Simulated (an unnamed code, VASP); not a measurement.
**Ge3P4: VASP beside the unnamed code**

```
Ge P
1.0
     5.00288    0.00000    0.00000
     0.00000    5.00288    0.00000
     0.00000    0.00000    5.12286
Ge P
3 4
Direct
  0.00000 0.50000 0.00000
  0.50000 0.00000 0.00000
  0.00000 0.00000 0.50000
  0.00000 0.50000 0.50000
  0.50000 0.00000 0.50000
  0.50000 0.50000 0.00000
  0.50000 0.50000 0.50000
```

Alike in both runs: task relaxation of cell and atoms; functional PBE; k mesh 4 × 4 × 4; occupations gaussian, width 0.1 eV; no spin polarisation.

|  | VASP | unnamed code |
| --- | --- | --- |
| version | VASP 6.6.1 | unnamed code |
| potentials or method | VASP PAW PBE potentials, release 64 (Ge_d, P) | scalar-relativistic, plane waves, PAW |
| plane-wave cutoff (eV) | 600 | 420 |
| valence electrons in the cell | 62 | 62 |

```csv
,VASP,unnamed code,unnamed code less VASP
"gap on the k mesh at the Fermi level, each at its own relaxed structure (eV)",none,none,-
relaxed volume (Å³/atom),18.37,18.37,-0.007
relaxed length of the cell vector where the two differ most in proportion (Å),5.047,5.046,-0.0011
```

A gap of «none» marks a metal or a gap that the smearing closes.

Time and hardware:

|  | VASP | unnamed code |
| --- | --- | --- |
| wall time | not given | 16 s |
| run on | 1 core | 1 thread |
| processor | Intel Xeon 6975P-C (Granite Rapids) | Intel Xeon at 2.6 GHz (Ice Lake) |
| launch command | `mpirun -np 1 vasp_std > vasp.out` | `dft run input.yaml --threads 1 --pin off --max-ram 2048MiB --backend cpu --events-out ev --progress --plain --runs-dir out` |

Each run was timed once on a shared host, so it is rough. The unnamed code's time covers its whole relaxation, of 4 steps. The unnamed code was a development build.
